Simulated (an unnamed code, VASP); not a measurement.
# One calculation of CdF2, two programs

```
Cd F
1.0
     0.00000    2.81995    2.49017
     2.76610    0.00000    2.49017
     2.76610    2.81995    0.00000
Cd F
1 2
Direct
  0.00000 0.00000 0.00000
  0.25000 0.25000 0.25000
  0.75000 0.75000 0.75000
```

Change from the starting cell: strain +e along x and -e along y -0.0100, strain +e along z and -e/2 along x and y -0.0750.

Alike in both runs: task single point; functional PBEsol; k mesh 8 × 8 × 8; occupations gaussian, width 0.05 eV; no spin polarisation.

```csv
,VASP,unnamed code
version,VASP 6.6.1,unnamed code
potentials or method,"VASP PAW PBE potentials, release 64 (Cd, F)","scalar-relativistic, plane waves, PAW"
plane-wave cutoff (eV),520,520
valence electrons in the cell,26,34
```

The unnamed code gave:

| Quantity | Value |
| --- | --- |
| gap on the k mesh at the Fermi level (eV) | 2.54 |
| least direct gap on the mesh (eV) | 3.09 |
| pressure (GPa) | 0.4 |
| traceless stress, the component that is largest in VASP (GPa) | 9.09 |

Question: Which values does VASP return?

Answer: gap on the k mesh at the Fermi level (eV): 2.51; least direct gap on the mesh (eV): 3.05; pressure (GPa): 1.2; traceless stress, the component that is largest in VASP (GPa): 8.95.

VASP's potentials were made for PBE, not for PBEsol. With one functional, cell and mesh, what is left measures potentials, basis and numerics. VASP's potentials hold 26 valence electrons a cell and the unnamed code's 34, so a difference there can come from the potentials and not from the codes.

Run times:

|  | VASP | unnamed code |
| --- | --- | --- |
| wall time | not given | 4.3 s |
| run on | 1 core | 1 thread |
| processor | virtual AMD Turin | Arm Neoverse V1 |
| launch command | `mpirun -np 1 vasp_std > vasp.out` | `dft run input.yaml --threads 1 --pin off --max-ram 2048MiB --backend cpu --events-out ev --progress --plain --runs-dir out` |

Each run was timed once on a shared host, so it is rough. A time includes anything else that the run computed. The unnamed code was a development build. These times show the scale of the cost.
